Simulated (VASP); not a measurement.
# K (a cell with a defect) in VASP: further runs

Runs on K (a cell with a defect). Level: PBEsol. Tasks: single point.

Everything below comes from runs of VASP 6.6.1. Logs are shortened: lines on timing, memory, paths and dates and some standing lists are left out, and cuts for length are marked.

## (1) The cell of the first run

The cell holds a defect, 23 atoms: a = 12.826 Å, b = 12.826 Å, c = 12.826 Å, α = 80.41°, β = 70.53°, γ = 60.00°.

## (2) Single point, PBEsol

INCAR

```
SYSTEM = K
  PREC = Accurate
  ENCUT = 400
  EDIFF = 1E-6
  ISMEAR = 0
  SIGMA = 0.1
  LREAL = .FALSE.
  LASPH = .TRUE.
  NELM = 120
  ALGO = Normal
  ISIF = 2
  LWAVE = .FALSE.
  LCHARG = .FALSE.
  GGA = PS
  NBANDS = 120
  GGA_COMPAT = .FALSE.
```

KPOINTS

```
regular mesh
0
G
  2 2 2
  0 0 0
```

POSCAR

```
K
1.0
   -5.2360000000      5.2360000000    -10.4720000000
    5.2360000000     10.4720000000     -5.2360000000
    5.2360000000     -5.2360000000    -10.4720000000
K
23
Direct
    0.7102494748      0.3058917112      0.8674278552
    0.5624958302     -0.0000002546      0.8125010504
    0.8643744111     -0.0000000637      0.4035077827
    0.8337326999      0.3459084543      0.4955612586
    0.8114522855      0.6543851541      0.6247455118
    0.4848014388      0.0000002546      0.5009711612
    0.4658373759      0.3456149733      0.6247457028
    0.4147508435      0.6941072702      0.7575719538
    0.0944820474     -0.0000007639      0.6228699389
    0.1088579227      0.3058927298      0.7575721448
    0.0161410587      0.6941081614      0.8674280462
    0.9453594983      0.3459083906      0.1294392666
    0.9160178890      0.6722006621      0.2502244079
    0.6401990705      0.0000008276      0.1240269290
    0.5882180895      0.3277999745      0.2502244557
    0.5367824516      0.6721995162      0.3747758308
    0.2606264961     -0.0000003183      0.2214921696
    0.2089814585      0.3278005475      0.3747758308
    0.1796409950      0.6540916730      0.4955613541
    0.6591637541      0.6543834352      0.0002539629
    0.3135472530      0.3456166285      0.0002541539
    0.2912681914      0.6540911001      0.1294395053
    0.0305196715     -0.0000001910      0.0021296791
```

Potentials or basis: VASP PAW PBE potentials, release 64 (K_sv).

Run with:

```console
$ cat potpaw_PBE.64/K_sv/POTCAR > POTCAR
$ mpirun -np 1 vasp_std > vasp.out
```

OUTCAR:

```text
SYSTEM = K
   PREC = Accurate
   ENCUT = 400
   EDIFF = 1E-6
   ISMEAR = 0
   LREAL = .FALSE.
   LASPH = .TRUE.
   NELM = 120
   ISIF = 2
   GGA = PS

 ion  position               nearest neighbor table
   1  0.710  0.306  0.867-
   2  0.562  1.000  0.813-
   3  0.864  1.000  0.404-
   4  0.834  0.346  0.496-
   5  0.811  0.654  0.625-
   6  0.485  0.000  0.501-
[... 15 lines left out ...]
  22  0.291  0.654  0.129-
  23  0.031  1.000  0.002-

  LATTYP: Found a base centered monoclinic cell.
 ALAT       =    12.8255282932
 B/A-ratio  =     1.7320508076
 C/A-ratio  =     1.0000000000
 COS(beta)  =    -0.3333333333

  Lattice vectors:

 A1 = (  10.4720000000,   5.2360000000,   5.2360000000)
 A2 = (  -5.2360000000, -10.4720000000,   5.2360000000)
 A3 = (   5.2360000000,  -5.2360000000, -10.4720000000)

Analysis of symmetry for initial positions (statically):
=====================================================================
 Subroutine PRICEL returns:
 Original cell was already a primitive cell.

 Routine SETGRP: Setting up the symmetry group for a
 base centered monoclinic supercell.

 Subroutine GETGRP returns: Found  2 space group operations
 (whereof  2 operations were pure point group operations)
 out of a pool of  4 trial point group operations.

The static configuration has the point symmetry C_1h.

Analysis of symmetry for dynamics (positions and initial velocities):
=====================================================================
 Subroutine PRICEL returns:
 Original cell was already a primitive cell.

 Routine SETGRP: Setting up the symmetry group for a
 base centered monoclinic supercell.

 Subroutine GETGRP returns: Found  2 space group operations
 (whereof  2 operations were pure point group operations)
 out of a pool of  4 trial point group operations.

The dynamic configuration has the point symmetry C_1h.

 Subroutine INISYM returns: Found  2 space group operations
 (whereof  2 operations are pure point group operations),
 and found     1 'primitive' translations

----------------------------------------------------------------------------------------

                                     Primitive cell

  volume of cell :    1722.5830

  direct lattice vectors                    reciprocal lattice vectors
    -5.236000000  5.236000000-10.472000000    -0.079577285  0.015915457 -0.047746371
     5.236000000 10.472000000 -5.236000000     0.063661828  0.063661828  0.000000000
     5.236000000 -5.236000000-10.472000000     0.047746371 -0.047746371 -0.047746371

  length of vectors
    12.825528293 12.825528293 12.825528293     0.094157114  0.090031421  0.082699141

  position of ions in fractional coordinates (direct lattice)
     0.710249475  0.305891711  0.867427855
     0.562495830  0.999999745  0.812501050
     0.864374411  0.999999936  0.403507783
     0.833732700  0.345908454  0.495561259
     0.811452286  0.654385154  0.624745512
     0.484801439  0.000000255  0.500971161
[... 15 lines left out ...]
     0.291268191  0.654091100  0.129439505
     0.030519672  0.999999809  0.002129679

  ion indices of the primitive-cell ions
   primitive index   ion index
                 1           1
                 2           2
                 3           3
                 4           4
                 5           5
                 6           6
[... 15 lines left out ...]
                22          22
                23          23

----------------------------------------------------------------------------------------

 KPOINTS: regular mesh

Automatic generation of k-mesh.
 Grid dimensions read from file:
 generate k-points for:    2    2    2

 Generating k-lattice:

  Cartesian coordinates                     Fractional coordinates (reciprocal lattice)
    -0.039788643  0.007957729 -0.023873186     0.500000000 -0.000000000  0.000000000
     0.031830914  0.031830914  0.000000000     0.000000000  0.500000000  0.000000000
     0.023873186 -0.023873186 -0.023873186     0.000000000  0.000000000  0.500000000

  Length of vectors
     0.047078557  0.045015711  0.041349570

  Shift w.r.t. Gamma in fractional coordinates (k-lattice)
     0.000000000  0.000000000  0.000000000

 Subroutine IBZKPT returns following result:
 ===========================================

 Found      6 irreducible k-points:

 Following reciprocal coordinates:
            Coordinates               Weight
  0.000000  0.000000  0.000000      1.000000
  0.500000  0.000000  0.000000      2.000000
  0.000000  0.500000  0.000000      1.000000
  0.000000  0.000000  0.500000      1.000000
  0.500000 -0.000000  0.500000      2.000000
  0.000000  0.500000  0.500000      1.000000
   k-points           NKPTS =      6   k-points in BZ     NKDIM =      6   number of bands    NBANDS=    120
   number of dos      NEDOS =    301   number of ions     NIONS =     23
   total plane-waves  NPLWV = 592704
   dimension x,y,z NGX =    84 NGY =   84 NGZ =   84
   dimension x,y,z NGXF=   168 NGYF=  168 NGZF=  168
   ions per type =              23
   NGX,Y,Z   is equivalent  to a cutoff of  10.89, 10.89, 10.89 a.u.
   NGXF,Y,Z  is equivalent  to a cutoff of  21.78, 21.78, 21.78 a.u.
 SYSTEM =  K
   PREC   = accura    normal or accurate (medium, high low for compatibility)
   ISTART =      0    job   : 0-new  1-cont  2-samecut
   ICHARG =      2    charge: 1-file 2-atom 10-const
   ISPIN  =      1    spin polarized calculation?
   LNONCOLLINEAR =      F non collinear calculations
   LSORBIT =      F    spin-orbit coupling
   LASPH  =      T    aspherical Exc in radial PAW
   ENCUT  =  400.0 eV  29.40 Ry    5.42 a.u.  20.92 20.92 20.92*2*pi/ulx,y,z
   NELM   =    120;   NELMIN=  2; NELMDL= -5     # of ELM steps
   EDIFF  = 0.1E-05   stopping-criterion for ELM
   LREAL  =      F    real-space projection
   EDIFFG = 0.1E-04   stopping-criterion for IOM
   NSW    =      0    number of steps for IOM
   IBRION =     -1    ionic relax: 0-MD 1-quasi-New 2-CG
   NFREE  =      0    steps in history (QN), initial steepest desc. (CG)
   ISIF   =      2    stress and relaxation
   ISYM   =      2    0-nonsym 1-usesym 2-fastsym
   POTIM  = 0.5000    time-step for ionic-motion
   TEBEG  =    0.0;   TEEND  =   0.0 temperature during run
   PSTRESS=    0.0 pullay stress
   NELECT =     207.0000    total number of electrons
   NUPDOWN=      -1.0000    fix difference up-down
   EMIN   =  10.00;   EMAX   =-10.00  energy-range for DOS
   EFERMI =   0.00;   METHOD = LEGACY
   ISMEAR =     0;   SIGMA  =   0.10  broadening in eV -4-tet -1-fermi 0-gaus
   EFERMI_NEDOS =   21; number of points for ismear=-14 and -15
   IALGO  =     38    algorithm
   IMIX   =      4    mixing-type and parameters
     AMIX     =   0.40;   BMIX     =  1.00
     AMIX_MAG =   1.60;   BMIX_MAG =  1.00
  volume/ion in A,a.u.               =      74.89       505.42
  Fermi-wavevector in a.u.,A,eV,Ry     =   0.807864  1.526641  8.879763  0.652644
  Thomas-Fermi vector in A             =   1.916563
   LORBIT       =      0    0 simple, 1 ext, 2 COOP (PROOUT), +10 PAW based schemes
   GGA     = PS    functional components
   LHFCALC =     F    Hartree Fock is set to
   AEXX    =    0.0000 exact exchange contribution
   IVDW    =     0    specifies the selected vdW correction
   LEPSILON=     F    determine dielectric tensor
   LRPA    =     F    only Hartree local field effects (RPA)
 non-spin polarized calculation
 Gauss-broadening in eV      SIGMA  =   0.10
  energy-cutoff  :      400.00
  volume of cell :     1722.58
 maximum number of plane-waves:     31300
 NGX is ok and might be reduce to    84

 number of electron     206.9999996 magnetization

 Free energy of the ion-electron system (eV)
  ---------------------------------------------------
  ext. energy  EPLUGINS =         0.00000000
  ---------------------------------------------------
  free energy    TOTEN  =       -25.58803608 eV

  energy without entropy =      -25.42550546  energy(sigma->0) =      -25.50677077

 E-fermi :  -0.0942     XC(G=0):  -5.6455

 val. band max:       -0.0946602587   @ k =   0.5000   0.0000   0.0000
 cond. band min:      -0.0593934052   @ k =   0.0000   0.5000   0.5000
 fundamental gap:      0.0352668535
 Fermi energy:        -0.0942227991

 k-point     1 :       0.0000    0.0000    0.0000
  band No.  band energies     occupation
      1     -32.2907      2.00000
      2     -32.2460      2.00000
      3     -32.2452      2.00000
      4     -32.2260      2.00000
      5     -32.2258      2.00000
      6     -32.2245      2.00000
[... 107 lines left out ...]
    114       1.0981      0.00000
    115       1.1007      0.00000

 k-point     2 :       0.5000    0.0000    0.0000
  band No.  band energies     occupation
      1     -32.2907      2.00000
      2     -32.2460      2.00000
      3     -32.2452      2.00000
      4     -32.2259      2.00000
      5     -32.2259      2.00000
      6     -32.2245      2.00000
[... 107 lines left out ...]
    114       0.6578      0.00000
    115       0.6665      0.00000

 k-point     3 :       0.0000    0.5000    0.0000
  band No.  band energies     occupation
      1     -32.2907      2.00000
      2     -32.2460      2.00000
      3     -32.2452      2.00000
      4     -32.2260      2.00000
      5     -32.2258      2.00000
      6     -32.2245      2.00000
[... 107 lines left out ...]
    114       0.5346      0.00000
    115       1.0983      0.00000

 k-point     4 :       0.0000    0.0000    0.5000
  band No.  band energies     occupation
      1     -32.2907      2.00000
      2     -32.2460      2.00000
      3     -32.2452      2.00000
      4     -32.2260      2.00000
      5     -32.2258      2.00000
      6     -32.2245      2.00000
[... 107 lines left out ...]
    114       1.0410      0.00000
    115       1.0449      0.00000

 k-point     5 :       0.5000   -0.0000    0.5000
  band No.  band energies     occupation
      1     -32.2907      2.00000
      2     -32.2460      2.00000
      3     -32.2452      2.00000
      4     -32.2259      2.00000
      5     -32.2259      2.00000
      6     -32.2245      2.00000
[... 107 lines left out ...]
    114       0.7487      0.00000
    115       0.7673      0.00000

 k-point     6 :       0.0000    0.5000    0.5000
  band No.  band energies     occupation
      1     -32.2907      2.00000
      2     -32.2460      2.00000
      3     -32.2452      2.00000
      4     -32.2260      2.00000
      5     -32.2258      2.00000
      6     -32.2245      2.00000
[... 107 lines left out ...]
    114       0.5271      0.00000
    115       0.5574      0.00000
 [bands above 115 left out]

------------------------ aborting loop because EDIFF is reached ----------------------------------------

  FORCE on cell =-STRESS in cart. coord.  units (eV):
  Direction    XX          YY          ZZ          XY          YZ          ZX
  --------------------------------------------------------------------------------------
  -------------------------------------------------------------------------------------
  Total       -1.2662920     -1.2662920     -1.2081882     -0.4025663      0.0239165     -0.0239166
  in kB       -1.1777803     -1.1777803     -1.1237379     -0.3744276      0.0222447     -0.0222448
  external PRESSURE =      -1.1597662 kB  Pullay stress =       0.0000000 kB

 VOLUME and BASIS-vectors are now :
 -----------------------------------------------------------------------------
  energy-cutoff  :      400.00
  volume of cell :     1722.58
      direct lattice vectors                 reciprocal lattice vectors
    -5.236000000  5.236000000-10.472000000    -0.079577285  0.015915457 -0.047746371
     5.236000000 10.472000000 -5.236000000     0.063661828  0.063661828  0.000000000
     5.236000000 -5.236000000-10.472000000     0.047746371 -0.047746371 -0.047746371

 POSITION                                       TOTAL-FORCE (eV/Angst)
 -----------------------------------------------------------------------------------
      2.42463      2.38031    -18.12309        -0.004096     -0.000434     -0.001361
      6.54503      9.16297    -19.63497         0.000004     -0.000004      0.000001
      2.82290     12.88510    -18.51326         0.000461     -0.000461      0.006531
      0.04051      5.39302    -15.73154        -0.003327      0.003296      0.007599
      2.44876      7.83032    -18.46622        -0.009585      0.000317      0.000686
      0.08467     -0.08466    -10.32301         0.003548     -0.003548      0.002899
[... 15 lines left out ...]
      2.57749      7.69698     -7.83047         0.003325     -0.003292     -0.007594
      5.08735     10.62065     -5.57790         0.002014     -0.002014      0.000166
 -----------------------------------------------------------------------------------
    total drift:                                0.000693      0.000711     -0.000008

  FREE ENERGIE OF THE ION-ELECTRON SYSTEM (eV)
  ---------------------------------------------------
  free  energy   TOTEN  =       -25.5880360835 eV

  energy  without entropy=      -25.4255054553  energy(sigma->0) =      -25.50677077
```

Wall time 21 min (1 thread of Intel Xeon 6975P-C (Granite Rapids), shared host); peak memory 1.2 GiB.

What came out:

| Property | Result |
| --- | --- |
| Free energy | -25.5880 eV |
| Pressure | -0.1 GPa |
| Largest force | 0.010 eV/Å |
| Band gap on the k mesh | zero (an odd number of electrons rules out a gap without spin polarisation) |

Forces in eV/Å, atoms in the order of the input:
```
K   -0.004  0.000 -0.001
K    0.000  0.000  0.000
K    0.000  0.000  0.007
K   -0.003  0.003  0.008
K   -0.010  0.000  0.001
K    0.004 -0.004  0.003
K    0.000  0.010  0.001
K    0.004  0.000  0.001
K   -0.002  0.002  0.000
K    0.000 -0.004  0.001
K    0.000  0.004 -0.001
K    0.003 -0.003 -0.008
K    0.000 -0.004  0.001
K   -0.004  0.004 -0.003
K    0.004  0.000  0.001
K   -0.004  0.000 -0.001
K    0.000  0.000 -0.007
K    0.000  0.004 -0.001
K   -0.003  0.003  0.008
K    0.000 -0.010 -0.001
K    0.010  0.000 -0.001
K    0.003 -0.003 -0.008
K    0.002 -0.002  0.000
```

Levels at points of the mesh, in eV from the Fermi level:
```tsv
k point	band 100	band 101	band 102	band 103	band 104	band 105	band 106	band 107	band 108	band 109
(0.00, 0.00, 0.00)	-0.83	-0.72	-0.50	-0.48	-0.44	-0.39	0.06	0.07	0.08	0.13
(0.50, 0.00, 0.00)	-0.49	-0.45	-0.41	0.00	0.00	0.13	0.15	0.17	0.18	0.24
(0.00, 0.50, 0.00)	-0.77	-0.74	-0.74	0.04	0.07	0.07	0.13	0.38	0.38	0.39
(0.00, 0.00, 0.50)	-0.69	-0.66	-0.57	-0.25	-0.23	-0.23	-0.11	0.14	0.16	0.37
(0.50, 0.00, 0.50)	-0.75	-0.05	-0.03	-0.01	-0.01	0.07	0.10	0.38	0.38	0.42
(0.00, 0.50, 0.50)	-0.47	-0.02	0.00	0.00	0.03	0.13	0.15	0.38	0.39	0.43
```

Caveat: the PAW data sets were made with another functional, which shifts forces and pressure a little.

## (3) Single point, PBEsol (atoms taken out, then relaxed in part)

INCAR

```
  PREC = Accurate
  ENCUT = 400
  EDIFF = 1E-6
  ISMEAR = 0
  SIGMA = 0.1
  LREAL = F
  LASPH = T
  NELM = 120
  ALGO = Normal
  ISIF = 2
  LWAVE = F
  LCHARG = F
  GGA = PS
  NBANDS = 120
  GGA_COMPAT = F
```

KPOINTS

```
Automatic mesh
0
Gamma
  2 2 2
```

POSCAR

```
K
1.0
   -5.2360000000      5.2360000000    -10.4720000000
    5.2360000000     10.4720000000     -5.2360000000
    5.2360000000     -5.2360000000    -10.4720000000
K
23
Direct
    0.7116060441      0.3040398863      0.8654871596
    0.5625000000      0.0000000000      0.8125000000
    0.8617788070      0.0000000000      0.4016153377
    0.8342688659      0.3428747525      0.4940975719
    0.8126466908      0.6513687079      0.6235022777
    0.4826337678      0.0000000000      0.5018504268
    0.4640153987      0.3486312921      0.6235022777
    0.4133939559      0.6959601137      0.7595128404
    0.0940379590      0.0000000000      0.6227263288
    0.1093540696      0.3040398863      0.7595128404
    0.0156459304      0.6959601137      0.8654871596
    0.9478563816      0.3428747525      0.1309024281
    0.9167287425      0.6701726057      0.2492447878
    0.6423662322      0.0000000000      0.1231495732
    0.5869013482      0.3298273943      0.2492447878
    0.5380986518      0.6701726057      0.3757552122
    0.2632211930      0.0000000000      0.2233846623
    0.2082712575      0.3298273943      0.3757552122
    0.1771436184      0.6571252475      0.4940975719
    0.6609846013      0.6513687079      0.0014977223
    0.3123533092      0.3486312921      0.0014977223
    0.2907311341      0.6571252475      0.1309024281
    0.0309620410      0.0000000000      0.0022736712
```

Potentials or basis: VASP PAW PBE potentials, release 64 (K_sv).

Run with:

```console
$ cat potpaw_PBE.64/K_sv/POTCAR > POTCAR
$ mpirun -np 1 vasp_std > vasp.out
```

It took 35 min on 1 thread of Oxide Virtual Turin-like, shared host; peak memory 1.2 GiB.

Results (log left out):

```yaml
Free_energy: -25.5896 eV
Pressure: -0.1 GPa
Largest_force: 0.005 eV/Å
Band_gap_on_the_k_mesh: zero (an odd number of electrons rules out a gap without spin polarisation)
```

Forces on the atoms (eV/Å):
```
K    0.002 -0.001 -0.001
K    0.000  0.000  0.000
K    0.000  0.000  0.000
K   -0.001  0.005  0.001
K    0.002 -0.002  0.000
K    0.000  0.000  0.001
K    0.002 -0.002  0.000
K   -0.002  0.001  0.001
K   -0.001  0.001  0.000
K   -0.001  0.002  0.001
K    0.001 -0.002 -0.001
K    0.005 -0.001 -0.001
K    0.001  0.001  0.002
K    0.000  0.000 -0.001
K   -0.001 -0.001  0.002
K    0.001  0.001 -0.002
K    0.000  0.000  0.000
K   -0.001 -0.001 -0.002
K   -0.005  0.001  0.001
K   -0.002  0.002  0.000
K   -0.002  0.002  0.000
K    0.001 -0.005 -0.001
K    0.001 -0.001  0.000
```

Levels at points of the mesh, in eV from the Fermi level:
```csv
k point,band 101,band 102,band 103,band 104,band 105,band 106
"(0.00, 0.00, 0.00)",-0.72,-0.49,-0.48,-0.43,-0.39,0.06
"(0.50, 0.00, 0.00)",-0.45,-0.41,-0.01,0.00,0.13,0.15
"(0.00, 0.50, 0.00)",-0.74,-0.74,0.04,0.07,0.07,0.13
"(0.00, 0.00, 0.50)",-0.66,-0.57,-0.25,-0.24,-0.23,-0.11
"(0.50, 0.00, 0.50)",-0.05,-0.03,-0.01,-0.01,0.07,0.09
"(0.00, 0.50, 0.50)",-0.01,-0.01,-0.01,0.04,0.13,0.15
```

Caveat: the cell differs from its parent crystal (atoms taken out, then relaxed in part); the PAW data sets were made with another functional, which shifts forces and pressure a little.

The gap in the log of VASP goes by the Fermi energy; the results here count the filled bands.